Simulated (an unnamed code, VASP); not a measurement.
# Ru: VASP beside the unnamed code

```
Ru
1.0
     2.69927    0.00000    0.00000
    -1.34964    2.33764    0.00000
     0.00000    0.00000    4.26958
Ru
2
Direct
  0.33333 0.66667 0.25000
  0.66667 0.33333 0.75000
```

Alike in both runs: functional r2SCAN; k mesh 12 × 12 × 6; occupations gaussian, width 0.1 eV; no spin polarisation.

The unnamed code relaxed the structure, and its values are those at the end. VASP's run is a single point on that final structure, the one shown.

|  | VASP | unnamed code |
| --- | --- | --- |
| version | VASP 6.6.1 | unnamed code |
| potentials or method | VASP PAW PBE potentials, release 64 (Ru_pv) | scalar-relativistic, plane waves, PAW |
| plane-wave cutoff (eV) | 520 | 500 |
| valence electrons in the cell | 28 | 32 |

The unnamed code gave:

- gap on the k mesh at the Fermi level (eV): none
- pressure (GPa): 0.3

Problem. Which values does VASP return?

Solution. gap on the k mesh at the Fermi level (eV): none; pressure (GPa): 1.9.

VASP's potentials were made for PBE, not for r2SCAN. A gap of «none» marks a metal or a gap that the smearing closes. With one functional, cell and mesh, what is left measures potentials, basis and numerics. VASP's potentials hold 28 valence electrons a cell and the unnamed code's 32, so a difference there can come from the potentials and not from the codes.

Time and hardware:

|  | VASP | unnamed code |
| --- | --- | --- |
| wall time | not given | 11 s |
| run on | 1 core | 1 thread |
| processor | Intel Xeon 6975P-C (Granite Rapids) | virtual AMD Turin (Zen 5) |
| launch command | `mpirun -np 1 vasp_std > vasp.out` | `dft run input.yaml --threads 1 --pin off --max-ram 2560MiB --backend cpu --events-out ev --progress --plain --runs-dir out` |

Each time is that of a single run on a host shared with other jobs, which can slow it. The unnamed code's time covers its whole relaxation, of 5 steps. The unnamed code was a development build.
